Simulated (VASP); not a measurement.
Al3GaN4:

```
CELL_PARAMETERS angstrom
3.35223 0.00000 0.00000
0.00000 3.35223 0.00000
0.00000 0.00000 9.48153
ATOMIC_POSITIONS crystal
Al 0.50000 0.50000 0.25000
Al 0.00000 0.00000 0.50000
Al 0.50000 0.50000 0.75000
Ga 0.00000 0.00000 0.00000
N 0.50000 0.00000 0.12500
N 0.00000 0.50000 0.37500
N 0.50000 0.00000 0.62500
N 0.00000 0.50000 0.87500
```

* Program: VASP 6.6.1
* Task: relaxation of cell and atoms
* Functional: PBE
* Potentials or basis: VASP PAW PBE potentials, release 64 (Al, Ga_d, N)
* Cutoff: 600 eV
* k mesh: 6 × 6 × 2
* Occupations: gaussian, width 0.1 eV
* Spin: no spin polarisation

At the start: pressure -24.8 GPa; volume 13.32 Å³/atom.

Q: How do energy, volume and symmetry change on relaxing?

A: Over 10 steps the energy falls by 230.7 meV/atom and the volume is 10.92 Å³/atom (-18.0 %); space group P-4m2 (No. 115, to 0.05 Å).

Step by step:
| step | energy change (eV) | largest force (eV/Å) | pressure (GPa) | volume (Å³) |
| --- | --- | --- | --- | --- |
| 1 | 0.0000 | 0.9063 | -24.83 | 106.55 |
| 2 | -1.0625 | 0.6752 | 27.86 | 77.78 |
| 3 | -1.8047 | 0.6537 | -0.04 | 87.41 |
| 4 | -1.8047 | 0.6450 | 0.79 | 87.05 |
| 5 | -1.8340 | 0.2634 | 0.59 | 87.07 |
| 6 | -1.8358 | 0.2472 | 0.58 | 87.08 |
| 7 | -1.8436 | 0.1597 | -0.55 | 87.58 |
| 8 | -1.8437 | 0.1503 | -0.71 | 87.63 |
| 9 | -1.8452 | 0.0888 | 0.23 | 87.21 |
| 10 | -1.8456 | 0.0252 | -0.07 | 87.34 |

Final structure:
```
CELL_PARAMETERS angstrom
3.14001 0.00000 0.00000
0.00000 3.14001 0.00000
0.00000 0.00000 8.85844
ATOMIC_POSITIONS crystal
Al 0.50000 0.50000 0.25416
Al 0.00000 0.00000 0.50000
Al 0.50000 0.50000 0.74584
Ga 0.00000 0.00000 0.00000
N 0.50000 0.00000 0.13279
N 0.00000 0.50000 0.37703
N 0.50000 0.00000 0.62297
N 0.00000 0.50000 0.86721
```

Caveat: the volume moved by over 15 % at a fixed basis, so the end points are rough.

Cost: the PBE cell relaxation behind this (8 atoms in its input) took 7.7 min (wall time) on one MPI rank of Intel Xeon 6975P-C. Launch command: `mpirun -np 1 vasp_std > vasp.out`. The host was shared with other jobs.
